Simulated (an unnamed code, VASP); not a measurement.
**Bi2Se3 in VASP and in the unnamed code**

```
Bi Se
1.0
     2.13364    1.23186    9.54533
    -2.13364    1.23186    9.54533
     0.00000   -2.46372    9.54533
Bi Se
2 3
Cartesian
  0.0000 0.0000 11.4773
  0.0000 0.0000 17.1587
  0.0000 0.0000 0.0000
  0.0000 0.0000 6.0622
  0.0000 0.0000 22.5738
```

Change from the starting cell: equal xx and yy strain of +3 %, PAW files.

Alike in both runs: task electric field gradients; functional PBEsol; k mesh 6 × 6 × 6; occupations fermi-dirac, width 0.03 eV; no spin polarisation.

```csv
,VASP,unnamed code
version,VASP 6.6.1,unnamed code
potentials or method,"VASP PAW PBE potentials, release 64 (Bi_d, Se)","PAW with the unnamed code's default frozen-core files, scalar-relativistic"
plane-wave cutoff (eV),520,420
valence electrons in the cell,48,78
```

|  | VASP | unnamed code | unnamed code less VASP |
| --- | --- | --- | --- |
| pressure (GPa) | -3.6 | -3.6 | -0.03 |
| traceless stress, the component that is largest in VASP (GPa) | 0.82 | 0.83 | +0.003 |
| rms of the force components (eV/Å) | 0.093 | 0.098 | +0.0050 |
| size of Vzz on the site where it differs most (V/Å²) | 53.1 | 55.1 | +2.04 |

VASP's potentials were made for PBE, not for PBEsol. Atom by atom the forces differ by 0.006 eV/Å (rms over components). With one functional, cell and mesh, what is left measures potentials, basis and numerics. VASP's potentials hold 48 valence electrons a cell and the unnamed code's 78, so a difference there can come from the potentials and not from the codes.

Spin-orbit coupling is off throughout.

Time and hardware:

|  | VASP | unnamed code |
| --- | --- | --- |
| wall time | not given | 7.7 s |
| run on | 1 core | 2 threads |
| processor | AMD EPYC 9R45 (Zen 5) | Arm Neoverse V2 |
| launch command | `mpirun -np 1 vasp_std > vasp.out` | `dft run input.yaml --threads 2 --pin off --max-ram 8192MiB --backend cpu --events-out ev --progress --plain --runs-dir out` |

Each time is that of a single run on a shared host, so it is rough. A time includes anything else that the run computed. The unnamed code was a development build. These times show the scale of the cost.
